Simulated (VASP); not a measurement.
# Co2W (P-62m) in VASP: a series of runs, part 2 of 2

VASP 6.6.1. The steps go on from the part before.

## (3) Single point, PBE

The input, INCAR:

```
PREC = Accurate
ENCUT = 690
EDIFF = 1E-6
ISMEAR = 0
SIGMA = 0.1
LREAL = False
LASPH = True
NELM = 120
ALGO = Normal
ISIF = 2
LWAVE = False
LCHARG = False
GGA = PE
NBANDS = 57
GGA_COMPAT = False
```

The input, KPOINTS:

```
Automatic mesh
0
Gamma
  12 12 10
```

The input, POSCAR:

```
Co2W
1.0
    4.5602332318      0.0000000000      0.0000000000
   -2.2801166159      3.9492778259      0.0000000000
    0.0000000000      0.0000000000      4.1247328919
Co W
4 2
Direct
    0.0000000000      0.0000000000      0.0000000000
    0.0000000000      0.3293286983      0.5000000000
    0.6706713017      0.6706713017      0.5000000000
    0.3293286983      0.0000000000      0.5000000000
    0.6666666667      0.3333333333      0.0000000000
    0.3333333333      0.6666666667      0.0000000000
```

Potentials or basis: VASP PAW PBE potentials, release 64 (Co_sv, W_sv).

Run with:

```console
> cat potpaw_PBE.64/Co_sv/POTCAR potpaw_PBE.64/W_sv/POTCAR > POTCAR
> mpirun -np 1 vasp_std > vasp.out
```

OUTCAR:

```text
PREC = Accurate
   ENCUT = 690
   EDIFF = 1E-6
   ISMEAR = 0
   LREAL = False
   LASPH = True
   NELM = 120
   ISIF = 2
   GGA = PE

 ion  position               nearest neighbor table
   1  0.000  0.000  0.000-   5 2.63   6 2.63   6 2.63   5 2.63   5 2.63   6 2.63
   2  0.000  0.329  0.500-   5 2.57   5 2.57   6 2.57   6 2.57
   3  0.671  0.671  0.500-   5 2.57   5 2.57   6 2.57   6 2.57
   4  0.329  0.000  0.500-   6 2.57   6 2.57   5 2.57   5 2.57
   5  0.667  0.333  0.000-   2 2.57   2 2.57   4 2.57   4 2.57   3 2.57   3 2.57   6 2.63   1 2.63
                             6 2.63   1 2.63   1 2.63   6 2.63
   6  0.333  0.667  0.000-   4 2.57   4 2.57   2 2.57   2 2.57   3 2.57   3 2.57   5 2.63   1 2.63
                             5 2.63   1 2.63   1 2.63   5 2.63

  LATTYP: Found a hexagonal cell.
 ALAT       =     4.5602332318
 C/A-ratio  =     0.9045004240

  Lattice vectors:

 A1 = (   4.5602332318,   0.0000000000,   0.0000000000)
 A2 = (  -2.2801166159,   3.9492778259,   0.0000000000)
 A3 = (   0.0000000000,   0.0000000000,   4.1247328919)

Analysis of symmetry for initial positions (statically):
=====================================================================
 Subroutine PRICEL returns:
 Original cell was already a primitive cell.

 Routine SETGRP: Setting up the symmetry group for a
 hexagonal supercell.

 Subroutine GETGRP returns: Found 12 space group operations
 (whereof 12 operations were pure point group operations)
 out of a pool of 24 trial point group operations.

The static configuration has the point symmetry D_3h.

Analysis of symmetry for dynamics (positions and initial velocities):
=====================================================================
 Subroutine PRICEL returns:
 Original cell was already a primitive cell.

 Routine SETGRP: Setting up the symmetry group for a
 hexagonal supercell.

 Subroutine GETGRP returns: Found 12 space group operations
 (whereof 12 operations were pure point group operations)
 out of a pool of 24 trial point group operations.

The dynamic configuration has the point symmetry D_3h.

 Subroutine INISYM returns: Found 12 space group operations
 (whereof 12 operations are pure point group operations),
 and found     1 'primitive' translations

----------------------------------------------------------------------------------------

                                     Primitive cell

  volume of cell :      74.2849

  direct lattice vectors                    reciprocal lattice vectors
     4.560233232  0.000000000  0.000000000     0.219287030  0.126605426  0.000000000
    -2.280116616  3.949277826  0.000000000     0.000000000  0.253210851  0.000000000
     0.000000000  0.000000000  4.124732892     0.000000000  0.000000000  0.242439941

  length of vectors
     4.560233232  4.560233232  4.124732892     0.253210851  0.253210851  0.242439941

  position of ions in fractional coordinates (direct lattice)
     0.000000000  0.000000000  0.000000000
     0.000000000  0.329328698  0.500000000
     0.670671302  0.670671302  0.500000000
     0.329328698  0.000000000  0.500000000
     0.666666667  0.333333333  0.000000000
     0.333333333  0.666666667  0.000000000

  ion indices of the primitive-cell ions
   primitive index   ion index
                 1           1
                 2           2
[... 28 lines left out ...]

 Found    114 irreducible k-points:

 Following reciprocal coordinates:
            Coordinates               Weight
  0.000000  0.000000  0.000000      1.000000
  0.083333  0.000000  0.000000      6.000000
  0.166667  0.000000  0.000000      6.000000
  0.250000  0.000000  0.000000      6.000000
  0.333333  0.000000  0.000000      6.000000
  0.416667  0.000000  0.000000      6.000000
[... 16 lines left out ...]
  0.250000  0.000000  0.100000     12.000000
  0.333333  0.000000  0.100000     12.000000
 [... further k-points ...]
   k-points           NKPTS =    114   k-points in BZ     NKDIM =    114   number of bands    NBANDS=     57
   number of dos      NEDOS =    301   number of ions     NIONS =      6
   total plane-waves  NPLWV =  57600
   dimension x,y,z NGX =    40 NGY =   40 NGZ =   36
   dimension x,y,z NGXF=    80 NGYF=   80 NGZF=   72
   ions per type =               4   2
   NGX,Y,Z   is equivalent  to a cutoff of  14.58, 14.58, 14.51 a.u.
   NGXF,Y,Z  is equivalent  to a cutoff of  29.16, 29.16, 29.02 a.u.
 SYSTEM =  unknown system
   PREC   = accura    normal or accurate (medium, high low for compatibility)
   ISTART =      0    job   : 0-new  1-cont  2-samecut
   ICHARG =      2    charge: 1-file 2-atom 10-const
   ISPIN  =      1    spin polarized calculation?
   LNONCOLLINEAR =      F non collinear calculations
   LSORBIT =      F    spin-orbit coupling
   LASPH  =      T    aspherical Exc in radial PAW
   ENCUT  =  690.0 eV  50.71 Ry    7.12 a.u.   9.77  9.77  8.83*2*pi/ulx,y,z
   NELM   =    120;   NELMIN=  2; NELMDL= -5     # of ELM steps
   EDIFF  = 0.1E-05   stopping-criterion for ELM
   LREAL  =      F    real-space projection
   EDIFFG = 0.1E-04   stopping-criterion for IOM
   NSW    =      0    number of steps for IOM
   IBRION =     -1    ionic relax: 0-MD 1-quasi-New 2-CG
   NFREE  =      0    steps in history (QN), initial steepest desc. (CG)
   ISIF   =      2    stress and relaxation
   ISYM   =      2    0-nonsym 1-usesym 2-fastsym
   POTIM  = 0.5000    time-step for ionic-motion
   TEBEG  =    0.0;   TEEND  =   0.0 temperature during run
   PSTRESS=    0.0 pullay stress
   NELECT =      96.0000    total number of electrons
   NUPDOWN=      -1.0000    fix difference up-down
   EMIN   =  10.00;   EMAX   =-10.00  energy-range for DOS
   EFERMI =   0.00;   METHOD = LEGACY
   ISMEAR =     0;   SIGMA  =   0.10  broadening in eV -4-tet -1-fermi 0-gaus
   EFERMI_NEDOS =   21; number of points for ismear=-14 and -15
   IALGO  =     38    algorithm
   IMIX   =      4    mixing-type and parameters
     AMIX     =   0.40;   BMIX     =  1.00
     AMIX_MAG =   1.60;   BMIX_MAG =  1.00
  volume/ion in A,a.u.               =      12.38        83.55
  Fermi-wavevector in a.u.,A,eV,Ry     =   1.783193  3.369746 43.263503  3.179778
  Thomas-Fermi vector in A             =   2.847430
   LORBIT       =      0    0 simple, 1 ext, 2 COOP (PROOUT), +10 PAW based schemes
   GGA     = PE    functional components
   LHFCALC =     F    Hartree Fock is set to
   AEXX    =    0.0000 exact exchange contribution
   IVDW    =     0    specifies the selected vdW correction
   LEPSILON=     F    determine dielectric tensor
   LRPA    =     F    only Hartree local field effects (RPA)
 non-spin polarized calculation
 Gauss-broadening in eV      SIGMA  =   0.10
  energy-cutoff  :      690.00
  volume of cell :       74.28
 maximum number of plane-waves:      3080
 NGX is ok and might be reduce to    40
   NGX = 19   NGY = 19   NGZ = 17

 number of electron      96.0000037 magnetization

 Free energy of the ion-electron system (eV)
  ---------------------------------------------------
  ext. energy  EPLUGINS =         0.00000000
  ---------------------------------------------------
  free energy    TOTEN  =       -53.51317449 eV

  energy without entropy =      -53.47979068  energy(sigma->0) =      -53.49648258

 E-fermi :  11.7308     XC(G=0): -13.8417

 val. band max:       11.7303084517   @ k =   0.3333   0.3333   0.5000
 cond. band min:      11.7345703538   @ k =   0.3333   0.1667   0.4000
 fundamental gap:      0.0042619021
 Fermi energy:        11.7307976260

 k-point     1 :       0.0000    0.0000    0.0000
  band No.  band energies     occupation
      1     -83.2313      2.00000
      2     -83.2085      2.00000
      3     -83.2085      2.00000
      4     -83.1884      2.00000
      5     -62.1503      2.00000
      6     -62.0059      2.00000
[... 1429 lines left out ...]
     56      15.8310      0.00000
     57      16.1331      0.00000

 [... further k-points ...]
[... 5 lines left out ...]
  --------------------------------------------------------------------------------------
  -------------------------------------------------------------------------------------
  Total       -0.0979588     -0.0979588     -0.1718186      0.0000000      0.0000000      0.0000000
  in kB       -2.1127766     -2.1127766     -3.7057856      0.0000000      0.0000000      0.0000000
  external PRESSURE =      -2.6437796 kB  Pullay stress =       0.0000000 kB

 VOLUME and BASIS-vectors are now :
 -----------------------------------------------------------------------------
  energy-cutoff  :      690.00
  volume of cell :       74.28
      direct lattice vectors                 reciprocal lattice vectors
     4.560233232  0.000000000  0.000000000     0.219287030  0.126605426  0.000000000
    -2.280116616  3.949277826  0.000000000     0.000000000  0.253210851  0.000000000
     0.000000000  0.000000000  4.124732892     0.000000000  0.000000000  0.242439941

 POSITION                                       TOTAL-FORCE (eV/Angst)
 -----------------------------------------------------------------------------------
      0.00000      0.00000      0.00000         0.000000      0.000000      0.000000
     -0.75091      1.30061      2.06237         0.006817     -0.011807      0.000000
      1.52921      2.64867      2.06237         0.006817      0.011807     -0.000000
      1.50182      0.00000      2.06237        -0.013634     -0.000000      0.000000
      2.28012      1.31643      0.00000         0.000000      0.000000      0.000000
     -0.00000      2.63285      0.00000         0.000000     -0.000000      0.000000
 -----------------------------------------------------------------------------------
    total drift:                               -0.000002     -0.000003      0.000000

  FREE ENERGIE OF THE ION-ELECTRON SYSTEM (eV)
  ---------------------------------------------------
  free  energy   TOTEN  =       -53.5131744851 eV

  energy  without entropy=      -53.4797906790  energy(sigma->0) =      -53.49648258
```

OSZICAR:

```text
N       E                     dE             d eps       ncg     rms          rms(c)
[... 11 lines left out ...]
DAV:  12    -0.535151451635E+02    0.22933E-01   -0.36146E-02 23208   0.238E+00    0.141E+00
DAV:  13    -0.535138597752E+02    0.12854E-02   -0.47358E-03 22770   0.139E+00    0.673E-01
DAV:  14    -0.535133426002E+02    0.51717E-03   -0.11475E-03 19952   0.646E-01    0.366E-01
DAV:  15    -0.535132108800E+02    0.13172E-03   -0.72305E-04 22678   0.201E-01    0.137E-01
DAV:  16    -0.535131853573E+02    0.25523E-04   -0.54540E-05 21648   0.101E-01    0.643E-02
DAV:  17    -0.535131757563E+02    0.96010E-05   -0.16500E-05 18384   0.453E-02    0.212E-02
DAV:  18    -0.535131743354E+02    0.14209E-05   -0.36601E-06 12301   0.308E-02    0.511E-03
DAV:  19    -0.535131744851E+02   -0.14970E-06   -0.86455E-07  8273   0.184E-02
   1 F= -.53513174E+02 E0= -.53496483E+02  d E =-.333838E-01
```

stdout:

```text
POSCAR found type information on POSCAR CoW
 POSCAR found :  2 types and       6 ions
 scaLAPACK will be used
 LDA part: xc-table for (Slater+PW92), standard interpolation
 POSCAR, INCAR and KPOINTS ok, starting setup
 FFT: planning ... GRIDC
 FFT: planning ... GRID_SOFT
 FFT: planning ... GRID
 WAVECAR not read
 entering main loop
```

Run time: 11 min. Hardware: 1 thread of Intel Xeon Platinum 8488C (Sapphire Rapids), shared host; peak memory 0.62 GiB.

What came out:

```yaml
Free_energy: -53.5132 eV
Pressure: -0.3 GPa
Largest_force: 0.014 eV/Å
Band_gap_on_the_k_mesh: zero (bands 48 and 49 overlap by 0.62 eV)
```

Forces in eV/Å, atoms in the order of the input:
```
Co   0.000  0.000  0.000
Co   0.007 -0.012  0.000
Co   0.007  0.012  0.000
Co  -0.014  0.000  0.000
W    0.000  0.000  0.000
W    0.000  0.000  0.000
```

Stress tensor (GPa, compression positive):
```
-0.21  0.00  0.00
 0.00 -0.21  0.00
 0.00  0.00 -0.37
```

Caveat: spin-orbit coupling is left out, which moves the levels of the heavy elements; the run has no spin polarisation.
